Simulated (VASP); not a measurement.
# Al18HCl in VASP: single point with PBE+D3(BJ)

Aim: the single point of Al18HCl with PBE+D3(BJ).

All numbers are computed with VASP 6.6.1; they aren't measurements. Logs are shortened: lines on timing, memory, paths and dates and some standing lists are left out, and cuts for length are marked.

**1. The cell of the first run**

The cell holds a slab with vacuum, 20 atoms: a = 12.150 Å, b = 5.728 Å, c = 14.864 Å, α = 90.00°, β = 90.00°, γ = 90.00°.

**2. Single point, PBE+D3(BJ)**

Input file INCAR:

```
SYSTEM = Al18HCl
PREC = Accurate
ENCUT = 520
EDIFF = 1E-7
ISMEAR = 0
SIGMA = 0.05
LREAL = Auto
LASPH = .TRUE.
NELM = 60
ALGO = Normal
ISIF = 2
LWAVE = .FALSE.
LCHARG = .FALSE.
GGA = PE
IVDW = 12
NBANDS = 47
```

Input file KPOINTS:

```
regular mesh
0
G
  2 4 1
  0 0 0
```

Input file POSCAR:

```
Al18HCl
1.0
   12.1500000000      0.0000000000      0.0000000000
    0.0000000000      5.7275650000      0.0000000000
    0.0000000000      0.0000000000     14.8637820000
Al Cl H
18 1 1
Direct
    0.0000000000      0.0000000000      0.0672776000
    0.3333333000      0.0000000000      0.0672776000
    0.6666667000      0.0000000000      0.0672776000
    0.0000000000      0.5000000000      0.0672776000
    0.3333333000      0.5000000000      0.0672776000
    0.6666667000      0.5000000000      0.0672776000
    0.1660501566      0.2499959801      0.1641177879
    0.5004741376      0.2500274427      0.1638296968
    0.8339592692      0.2500147560      0.1646205104
    0.1659937069      0.7499715077      0.1642823590
    0.5009225665      0.7500770409      0.1638113290
    0.8340377950      0.7499894061      0.1644314575
    0.0005639871     -0.0001650278      0.2616383013
    0.3339140891     -0.0006984124      0.2597004491
    0.6670699000     -0.0000422660      0.2608083967
    0.0005720976      0.5000664074      0.2616759576
    0.3339968219      0.5009061289      0.2596183152
    0.6670681560      0.5000962460      0.2608166079
    0.1689948749      0.2544578501      0.4666323013
    0.2276362759      0.2527778184      0.3920346074
```

Potentials or basis: VASP PAW PBE potentials, release 64 (Al, Cl, H).

On the command line:

```console
$ cat potpaw_PBE.64/Al/POTCAR potpaw_PBE.64/Cl/POTCAR potpaw_PBE.64/H/POTCAR > POTCAR
$ mpirun -np 1 vasp_std > vasp.out
```

OUTCAR:

```text
SYSTEM = Al18HCl
   PREC = Accurate
   ENCUT = 520
   EDIFF = 1E-7
   ISMEAR = 0
   LREAL = Auto
   LASPH = .TRUE.
   NELM = 60
   ISIF = 2
   GGA = PE
   IVDW = 12
 IVDW          = 12

 ion  position               nearest neighbor table
   1  0.000  0.000  0.067-   7 2.86  10 2.86   4 2.86   4 2.86  12 2.86   9 2.87  13 2.89
   2  0.333  0.000  0.067-  14 2.86   5 2.86   5 2.86   8 2.87   7 2.87  11 2.87  10 2.87
   3  0.667  0.000  0.067-  11 2.86   8 2.86   6 2.86   6 2.86  12 2.88  15 2.88   9 2.88
   4  0.000  0.500  0.067-   7 2.86  10 2.86   1 2.86   1 2.86  12 2.86   9 2.87  16 2.89
   5  0.333  0.500  0.067-  17 2.86   2 2.86   2 2.86   8 2.87   7 2.87  11 2.87  10 2.87
   6  0.667  0.500  0.067-  11 2.86   8 2.86   3 2.86   3 2.86  12 2.88   9 2.88  18 2.88
   7  0.166  0.250  0.164-   1 2.86   4 2.86  16 2.86  13 2.86  10 2.86  10 2.86  14 2.87  17 2.87
                             2 2.87   5 2.87
   8  0.500  0.250  0.164-  17 2.86   6 2.86   3 2.86  14 2.86  11 2.86  11 2.86  15 2.87  18 2.87
                             5 2.87   2 2.87
   9  0.834  0.250  0.165-  12 2.86  12 2.86  15 2.86  18 2.86   4 2.87   1 2.87  16 2.87  13 2.87
                             6 2.88   3 2.88
  10  0.166  0.750  0.164-  13 2.86  16 2.86   4 2.86   1 2.86   7 2.86   7 2.86  17 2.87  14 2.87
                             5 2.87   2 2.87
  11  0.501  0.750  0.164-   3 2.86   6 2.86  17 2.86  14 2.86   8 2.86  15 2.86   8 2.86  18 2.86
                             2 2.87   5 2.87
  12  0.834  0.750  0.164-   9 2.86   4 2.86   1 2.86   9 2.86  18 2.87  15 2.87  13 2.87  16 2.87
                             6 2.88   3 2.88
  13  0.001  1.000  0.262-  10 2.86  16 2.86   7 2.86  16 2.87  12 2.87   9 2.87   1 2.89
  14  0.334  0.999  0.260-  17 2.85   2 2.86  11 2.86   8 2.86  10 2.87   7 2.87  17 2.87
  15  0.667  1.000  0.261-  18 2.86  11 2.86  18 2.86   9 2.86  12 2.87   8 2.87   3 2.88
  16  0.001  0.500  0.262-  10 2.86  13 2.86   7 2.86  13 2.87   9 2.87  12 2.87   4 2.89
  17  0.334  0.501  0.260-  14 2.85   5 2.86  11 2.86   8 2.86  10 2.87   7 2.87  14 2.87
  18  0.667  0.500  0.261-  15 2.86  11 2.86  15 2.86   9 2.86  12 2.87   8 2.87   6 2.88
  19  0.169  0.254  0.467-  20 1.32
  20  0.228  0.253  0.392-  19 1.32

  LATTYP: Found a simple orthorhombic cell.
 ALAT       =     5.7275650000
 B/A-ratio  =     2.1213203167
 C/A-ratio  =     2.5951310897

  Lattice vectors:

 A1 = (   0.0000000000,  -5.7275650000,   0.0000000000)
 A2 = (  12.1500000000,   0.0000000000,   0.0000000000)
 A3 = (   0.0000000000,   0.0000000000,  14.8637820000)

Analysis of symmetry for initial positions (statically):
=====================================================================
 Subroutine PRICEL returns:
 Original cell was already a primitive cell.

 Routine SETGRP: Setting up the symmetry group for a
 simple orthorhombic supercell.

 Subroutine GETGRP returns: Found  1 space group operations
 (whereof  1 operations were pure point group operations)
[... 147 lines left out ...]
   EFERMI =   0.00;   METHOD = LEGACY
   ISMEAR =     0;   SIGMA  =   0.05  broadening in eV -4-tet -1-fermi 0-gaus
   EFERMI_NEDOS =   21; number of points for ismear=-14 and -15
   IALGO  =     38    algorithm
   IMIX   =      4    mixing-type and parameters
     AMIX     =   0.40;   BMIX     =  1.00
     AMIX_MAG =   1.60;   BMIX_MAG =  1.00
  volume/ion in A,a.u.               =      51.72       349.01
  Fermi-wavevector in a.u.,A,eV,Ry     =   0.640688  1.210725  5.584941  0.410482
  Thomas-Fermi vector in A             =   1.706779
   LORBIT       =      0    0 simple, 1 ext, 2 COOP (PROOUT), +10 PAW based schemes
   GGA     = PE    functional components
   LHFCALC =     F    Hartree Fock is set to
   AEXX    =    0.0000 exact exchange contribution
   IVDW    =    12    specifies the selected vdW correction
   LEPSILON=     F    determine dielectric tensor
   LRPA    =     F    only Hartree local field effects (RPA)
 non-spin polarized calculation
 Gauss-broadening in eV      SIGMA  =   0.05
  energy-cutoff  :      520.00
  volume of cell :     1034.37
 maximum number of plane-waves:     27867
   NGX = 45   NGY = 21   NGZ = 55

 number of electron      61.9999999 magnetization

 Free energy of the ion-electron system (eV)
  ---------------------------------------------------
  ext. energy  EPLUGINS =         0.00000000
  ---------------------------------------------------
  free energy    TOTEN  =       -65.30441600 eV

  energy without entropy =      -65.30034486  energy(sigma->0) =      -65.30238043

 E-fermi :  -0.4260     XC(G=0):  -4.6091

 val. band max:       -0.4722455721   @ k =   0.5000   0.0000   0.0000
 cond. band min:      -0.3799555012   @ k =   0.5000   0.0000   0.0000
 fundamental gap:      0.0922900710
 Fermi energy:        -0.4259877380

 k-point     1 :       0.0000    0.0000    0.0000
  band No.  band energies     occupation
      1     -17.0018      2.00000
      2     -10.1036      2.00000
      3      -9.1386      2.00000
      4      -9.1269      2.00000
      5      -7.7117      2.00000
      6      -6.4902      2.00000
[... 265 lines left out ...]
     42       1.9986      0.00000
     43       2.0419      0.00000
 [bands above 43 left out]

------------------------ aborting loop because EDIFF is reached ----------------------------------------

 Edisp (eV)   -3.16582

 E8    (eV) :    -1.4749

  FORCE on cell =-STRESS in cart. coord.  units (eV):
  Direction    XX          YY          ZZ          XY          YZ          ZX
  --------------------------------------------------------------------------------------
  -------------------------------------------------------------------------------------
  Total     -10.89278   -31.33854    -0.31902     0.00272    -0.00450     0.03355
  in kB     -16.87227   -48.54156    -0.49414     0.00422    -0.00697     0.05196
  external pressure =      -21.97 kB  Pullay stress =        0.00 kB

 VOLUME and BASIS-vectors are now :
 -----------------------------------------------------------------------------
  energy-cutoff  :      520.00
  volume of cell :     1034.37
      direct lattice vectors                 reciprocal lattice vectors
    12.150000000  0.000000000  0.000000000     0.082304527  0.000000000  0.000000000
     0.000000000  5.727565000  0.000000000     0.000000000  0.174594265  0.000000000
     0.000000000  0.000000000 14.863782000     0.000000000  0.000000000  0.067277628

 POSITION                                       TOTAL-FORCE (eV/Angst)
 -----------------------------------------------------------------------------------
      0.00000      0.00000      1.00000        -0.008728     -0.012921     -0.011081
      4.05000      0.00000      1.00000        -0.011316      0.007354      0.018390
      8.10000      0.00000      1.00000         0.022576      0.003108      0.006899
      0.00000      2.86378      1.00000        -0.008372      0.012400     -0.010537
      4.05000      2.86378      1.00000        -0.011440     -0.006953      0.017040
      8.10000      2.86378      1.00000         0.022147     -0.002940      0.007213
[... 12 lines left out ...]
      2.05329      1.45742      6.93592         0.053845     -0.000548     -0.085601
      2.76578      1.44780      5.82712        -0.060995     -0.000007      0.091999
 -----------------------------------------------------------------------------------
    total drift:                                0.001983      0.001578     -0.006462

  FREE ENERGIE OF THE ION-ELECTRON SYSTEM (eV)
  ---------------------------------------------------
  free  energy   TOTEN  =       -68.4702354075 eV

  energy  without entropy=      -68.4661642633  energy(sigma->0) =      -68.46819984
```

OSZICAR:

```text
N       E                     dE             d eps       ncg     rms          rms(c)
DAV:   1     0.218712894414E+03    0.21871E+03   -0.17989E+04   564   0.923E+02
DAV:   2    -0.394378824130E+02   -0.25815E+03   -0.24522E+03   753   0.152E+02
DAV:   3    -0.674226602998E+02   -0.27985E+02   -0.27115E+02   800   0.439E+01
[... 17 lines left out ...]
DAV:  21    -0.653044125621E+02   -0.64944E-05   -0.71987E-07   608   0.144E-03    0.994E-04
DAV:  22    -0.653044150072E+02   -0.24452E-05   -0.51206E-07   632   0.113E-03    0.474E-04
DAV:  23    -0.653044158153E+02   -0.80807E-06   -0.14066E-07   584   0.761E-04    0.495E-04
DAV:  24    -0.653044159584E+02   -0.14303E-06   -0.15852E-08   472   0.383E-04    0.283E-04
DAV:  25    -0.653044160044E+02   -0.46039E-07   -0.10199E-08   424   0.311E-04
   1 F= -.68470235E+02 E0= -.68468200E+02  d E =-.407114E-02
```

stdout:

```text
POSCAR found type information on POSCAR AlClH
 POSCAR found :  3 types and      20 ions
 scaLAPACK will be used
 LDA part: xc-table for (Slater+PW92), standard interpolation
 POSCAR, INCAR and KPOINTS ok, starting setup
 FFT: planning ... GRIDC
 FFT: planning ... GRID_SOFT
 FFT: planning ... GRID
 WAVECAR not read
 entering main loop
```

It took 13 min on 1 thread of Intel Xeon 8481C, shared host; peak memory 0.98 GiB.

What came out:

- Free energy: -68.4702 eV
- Largest force: 0.110 eV/Å
- Band gap on the k mesh: zero (bands 31 and 32 overlap by 1.46 eV)
- Dispersion energy per atom: -0.158 eV

Forces in eV/Å, atoms in the order of the input:
```
Al  -0.009 -0.013 -0.011
Al  -0.011  0.007  0.018
Al   0.023  0.003  0.007
Al  -0.008  0.012 -0.011
Al  -0.011 -0.007  0.017
Al   0.022 -0.003  0.007
Al  -0.002  0.000 -0.002
Al   0.003  0.000  0.004
Al  -0.001  0.000  0.000
Al  -0.002  0.000  0.000
Al   0.001  0.000  0.000
Al  -0.001  0.000  0.000
Al   0.000 -0.001 -0.004
Al   0.001  0.000 -0.008
Al   0.001  0.000 -0.007
Al   0.001  0.000 -0.004
Al   0.001  0.001 -0.006
Al   0.000  0.000 -0.007
Cl   0.054 -0.001 -0.086
H   -0.061  0.000  0.092
```

Levels at points of the mesh, in eV from the Fermi level:
| k point | band 29 | band 30 | band 31 | band 32 | band 33 | band 34 |
| --- | --- | --- | --- | --- | --- | --- |
| (0.00, 0.00, 0.00) | -1.19 | -1.17 | -1.06 | -1.06 | -0.65 | -0.64 |
| (0.50, 0.00, 0.00) | -1.12 | -0.73 | -0.07 | -0.05 | 0.05 | 0.38 |
| (0.00, 0.50, 0.00) | -0.53 | -0.49 | -0.46 | -0.42 | 0.13 | 0.13 |
| (0.50, 0.50, 0.00) | -0.13 | -0.11 | 0.40 | 0.41 | 0.43 | 0.43 |

Caveat: there is no dipole correction, which matters where the two faces differ.

The gap in the log of VASP goes by the Fermi energy; the results here count the filled bands.